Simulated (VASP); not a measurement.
# Ba3PbO (Pm-3m) in VASP: single point with LDA

Aim: the single point of Ba3PbO with LDA.

All numbers are computed with VASP 6.6.1; they aren't measurements. Logs are shortened: lines on timing, memory, paths and dates and some standing lists are left out, and cuts for length are marked.

## (1) The cell of the first run

The structure is cubic, space group Pm-3m (No. 221). The conventional cell has a = 5.459 Å, b = 5.459 Å, c = 5.459 Å, α = 90.00°, β = 90.00°, γ = 90.00°. Ba (site symmetry 4/mmm) has 2 O at 2.73 Å within 3.6 Å. Pb (site symmetry m-3m) has 12 Ba at 3.86 Å and 8 O at 4.73 Å within 5.1 Å. Within 3.6 Å of O (site symmetry m-3m) lie 6 Ba at 2.73 Å.

## (2) Single point, LDA

Input file INCAR:

```
SYSTEM = Ba3PbO
  PREC = Accurate
  ENCUT = 600
  EDIFF = 1E-6
  ISMEAR = 0
  SIGMA = 0.1
  LREAL = .False.
  LASPH = .True.
  NELM = 120
  ALGO = Normal
  ISIF = 2
  LWAVE = .False.
  LCHARG = .False.
  GGA = CA
  NBANDS = 33
  GGA_COMPAT = .False.
```

Input file KPOINTS:

```
regular mesh
0
Gamma
  4 4 4
  0 0 0
```

Input file POSCAR:

```
Ba3PbO
1.0
    5.4590000000      0.0000000000      0.0000000000
    0.0000000000      5.4590000000      0.0000000000
    0.0000000000      0.0000000000      5.4590000000
Ba Pb O
3 1 1
Direct
    0.0000000000      0.5000000000      0.5000000000
    0.5000000000      0.0000000000      0.5000000000
    0.5000000000      0.5000000000      0.0000000000
    0.0000000000      0.0000000000      0.0000000000
    0.5000000000      0.5000000000      0.5000000000
```

Potentials or basis: VASP PAW LDA potentials, release 64 (Ba_sv, Pb_d, O).

Run with:

```console
> cat potpaw_LDA.64/Ba_sv/POTCAR potpaw_LDA.64/Pb_d/POTCAR potpaw_LDA.64/O/POTCAR > POTCAR
> mpirun -np 1 vasp_std > vasp.out
```

OUTCAR:

```text
SYSTEM = Ba3PbO
   PREC = Accurate
   ENCUT = 600
   EDIFF = 1E-6
   ISMEAR = 0
   LREAL = .False.
   LASPH = .True.
   NELM = 120
   ISIF = 2
   GGA = CA

 ion  position               nearest neighbor table
   1  0.000  0.500  0.500-   5 2.73   5 2.73   4 3.86   2 3.86   3 3.86   4 3.86   2 3.86   4 3.86
                             4 3.86   2 3.86   3 3.86   3 3.86   3 3.86   2 3.86
   2  0.500  0.000  0.500-   5 2.73   5 2.73   4 3.86   1 3.86   3 3.86   4 3.86   1 3.86   3 3.86
                             3 3.86   3 3.86   1 3.86   4 3.86   4 3.86   1 3.86
   3  0.500  0.500  0.000-   5 2.73   5 2.73   4 3.86   1 3.86   1 3.86   2 3.86   2 3.86   2 3.86
                             4 3.86   2 3.86   1 3.86   4 3.86   1 3.86   4 3.86
   4  0.000  0.000  0.000-   1 3.86   2 3.86   3 3.86   1 3.86   2 3.86   1 3.86   3 3.86   1 3.86
                             2 3.86   3 3.86   2 3.86   3 3.86
   5  0.500  0.500  0.500-   1 2.73   2 2.73   3 2.73   3 2.73   2 2.73   1 2.73

  LATTYP: Found a simple cubic cell.
 ALAT       =     5.4590000000

  Lattice vectors:

 A1 = (   5.4590000000,   0.0000000000,   0.0000000000)
 A2 = (   0.0000000000,   5.4590000000,   0.0000000000)
 A3 = (   0.0000000000,   0.0000000000,   5.4590000000)

Analysis of symmetry for initial positions (statically):
=====================================================================
 Subroutine PRICEL returns:
 Original cell was already a primitive cell.

 Routine SETGRP: Setting up the symmetry group for a
 simple cubic supercell.

 Subroutine GETGRP returns: Found 48 space group operations
 (whereof 48 operations were pure point group operations)
 out of a pool of 48 trial point group operations.

The static configuration has the point symmetry O_h .

Analysis of symmetry for dynamics (positions and initial velocities):
=====================================================================
 Subroutine PRICEL returns:
 Original cell was already a primitive cell.

 Routine SETGRP: Setting up the symmetry group for a
 simple cubic supercell.

 Subroutine GETGRP returns: Found 48 space group operations
 (whereof 48 operations were pure point group operations)
 out of a pool of 48 trial point group operations.

The dynamic configuration has the point symmetry O_h .

 Subroutine INISYM returns: Found 48 space group operations
 (whereof 48 operations are pure point group operations),
 and found     1 'primitive' translations

----------------------------------------------------------------------------------------
[... 86 lines left out ...]
   EDIFFG = 0.1E-04   stopping-criterion for IOM
   NSW    =      0    number of steps for IOM
   IBRION =     -1    ionic relax: 0-MD 1-quasi-New 2-CG
   NFREE  =      0    steps in history (QN), initial steepest desc. (CG)
   ISIF   =      2    stress and relaxation
   ISYM   =      2    0-nonsym 1-usesym 2-fastsym
   POTIM  = 0.5000    time-step for ionic-motion
   TEBEG  =    0.0;   TEEND  =   0.0 temperature during run
   PSTRESS=    0.0 pullay stress
   NELECT =      50.0000    total number of electrons
   NUPDOWN=      -1.0000    fix difference up-down
   EMIN   =  10.00;   EMAX   =-10.00  energy-range for DOS
   EFERMI =   0.00;   METHOD = LEGACY
   ISMEAR =     0;   SIGMA  =   0.10  broadening in eV -4-tet -1-fermi 0-gaus
   EFERMI_NEDOS =   21; number of points for ismear=-14 and -15
   IALGO  =     38    algorithm
   IMIX   =      4    mixing-type and parameters
     AMIX     =   0.40;   BMIX     =  1.00
     AMIX_MAG =   1.60;   BMIX_MAG =  1.00
  volume/ion in A,a.u.               =      32.54       219.57
  Fermi-wavevector in a.u.,A,eV,Ry     =   1.104804  2.087776 16.607148  1.220591
  Thomas-Fermi vector in A             =   2.241282
   LORBIT       =      0    0 simple, 1 ext, 2 COOP (PROOUT), +10 PAW based schemes
   GGA     = CA    functional components
   LHFCALC =     F    Hartree Fock is set to
   AEXX    =    0.0000 exact exchange contribution
   IVDW    =     0    specifies the selected vdW correction
   LEPSILON=     F    determine dielectric tensor
   LRPA    =     F    only Hartree local field effects (RPA)
 non-spin polarized calculation
 Gauss-broadening in eV      SIGMA  =   0.10
  energy-cutoff  :      600.00
  volume of cell :      162.68
 maximum number of plane-waves:      5520
 NGX is ok and might be reduce to    48

 number of electron      49.9999996 magnetization

 Free energy of the ion-electron system (eV)
  ---------------------------------------------------
  ext. energy  EPLUGINS =         0.00000000
  ---------------------------------------------------
  free energy    TOTEN  =       -23.93098449 eV

  energy without entropy =      -23.92775178  energy(sigma->0) =      -23.92936814

 E-fermi :   3.6419     XC(G=0):  -9.4172

 val. band max:        3.5180637798   @ k =   0.5000   0.5000   0.5000
 cond. band min:       3.6661744106   @ k =   0.0000   0.0000   0.0000
 fundamental gap:      0.1481106308
 Fermi energy:         3.6419226776

 k-point     1 :       0.0000    0.0000    0.0000
  band No.  band energies     occupation
      1     -24.7376      2.00000
      2     -24.4717      2.00000
      3     -24.4717      2.00000
      4     -13.7713      2.00000
      5     -12.2087      2.00000
      6     -12.2087      2.00000
[... 349 lines left out ...]
     32       5.7585      0.00000
     33       7.8787      0.00000

------------------------ aborting loop because EDIFF is reached ----------------------------------------

  FORCE on cell =-STRESS in cart. coord.  units (eV):
  Direction    XX          YY          ZZ          XY          YZ          ZX
  --------------------------------------------------------------------------------------
  -------------------------------------------------------------------------------------
  Total       -1.6815787     -1.6815787     -1.6815787      0.0000000      0.0000000      0.0000000
  in kB      -16.5610737    -16.5610737    -16.5610737      0.0000000      0.0000000      0.0000000
  external PRESSURE =     -16.5610737 kB  Pullay stress =       0.0000000 kB

 VOLUME and BASIS-vectors are now :
 -----------------------------------------------------------------------------
  energy-cutoff  :      600.00
  volume of cell :      162.68
      direct lattice vectors                 reciprocal lattice vectors
     5.459000000  0.000000000  0.000000000     0.183183733  0.000000000  0.000000000
     0.000000000  5.459000000  0.000000000     0.000000000  0.183183733  0.000000000
     0.000000000  0.000000000  5.459000000     0.000000000  0.000000000  0.183183733

 POSITION                                       TOTAL-FORCE (eV/Angst)
 -----------------------------------------------------------------------------------
      0.00000      2.72950      2.72950         0.000000      0.000000      0.000000
      2.72950      0.00000      2.72950         0.000000      0.000000      0.000000
      2.72950      2.72950      0.00000         0.000000      0.000000      0.000000
      0.00000      0.00000      0.00000         0.000000      0.000000      0.000000
      2.72950      2.72950      2.72950         0.000000      0.000000      0.000000
 -----------------------------------------------------------------------------------
    total drift:                                0.000000     -0.000000     -0.000000

  FREE ENERGIE OF THE ION-ELECTRON SYSTEM (eV)
  ---------------------------------------------------
  free  energy   TOTEN  =       -23.9309844949 eV

  energy  without entropy=      -23.9277517831  energy(sigma->0) =      -23.92936814
```

It took 74 s on 1 thread of Intel Xeon 8481C, shared host; peak memory 0.29 GiB.

Results:

```yaml
Free_energy: -23.9310 eV
Pressure: -1.7 GPa
Band_gap_on_the_k_mesh: zero (filled and empty bands touch)
```

Levels at points of the mesh, in eV from the Fermi level:
| k point | band 21 | band 22 | band 23 | band 24 | band 25 | band 26 | band 27 | band 28 | band 29 | band 30 |
| --- | --- | --- | --- | --- | --- | --- | --- | --- | --- | --- |
| (0.00, 0.00, 0.00) | -2.66 | -2.66 | -0.22 | -0.22 | 0.02 | 0.02 | 0.02 | 0.55 | 0.55 | 0.55 |
| (0.50, 0.00, 0.00) | -2.78 | -2.78 | -2.22 | -0.63 | -0.63 | 0.41 | 1.23 | 2.06 | 2.09 | 2.33 |
| (0.50, 0.50, 0.00) | -4.16 | -2.91 | -1.29 | -1.29 | -1.17 | 1.65 | 1.65 | 2.19 | 2.19 | 2.35 |
| (0.50, 0.50, 0.50) | -4.36 | -4.36 | -0.12 | -0.12 | -0.12 | 0.87 | 0.87 | 0.87 | 2.08 | 2.08 |

Caveat: spin-orbit coupling is left out, which moves the levels of the heavy elements.

The gap in the log of VASP goes by the Fermi energy; the results here count the filled bands.